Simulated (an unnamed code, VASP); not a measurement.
**Two plane-wave programs on TiNi**

```
CELL_PARAMETERS angstrom
2.89609 0.00000 0.00000
0.00000 2.89609 0.00000
0.00000 0.00000 2.89609
ATOMIC_POSITIONS crystal
Ti 0.50000 0.50000 0.50000
Ni 0.00000 0.00000 0.00000
```

Alike in both runs: task single point; functional r2SCAN; k mesh 14 × 14 × 14; occupations gaussian, width 0.1 eV; no spin polarisation.

|  | VASP | unnamed code |
| --- | --- | --- |
| version | VASP 6.6.1 | unnamed code |
| potentials or method | VASP PAW PBE potentials, release 64 (Ti_sv, Ni) | scalar-relativistic, plane waves, PAW |
| plane-wave cutoff (eV) | 520 | 500 |
| valence electrons in the cell | 22 | 30 |

VASP gave:

- gap on the k mesh at the Fermi level (eV): none
- pressure (GPa): 20.5

Which values does the unnamed code return?

gap on the k mesh at the Fermi level (eV): none; pressure (GPa): 19.9.

VASP's potentials were made for PBE, not for r2SCAN. A gap of «none» marks a metal or a gap that the smearing closes. VASP's potentials hold 22 valence electrons a cell and the unnamed code's 30, so a difference there can come from the potentials and not from the codes.

Cost of the runs:

- unnamed code: 27 s of wall time on 1 thread of an Intel Xeon at 2.5 GHz (Skylake/Cascade Lake), started by `dft run input.yaml --threads 1 --pin off --max-ram 2560MiB --backend cpu --events-out ev --progress --plain --runs-dir out`.

Each run was timed once on a host shared with other jobs, which can slow it. A time includes anything else that the run computed. The unnamed code was a development build. These times show the scale of the cost.
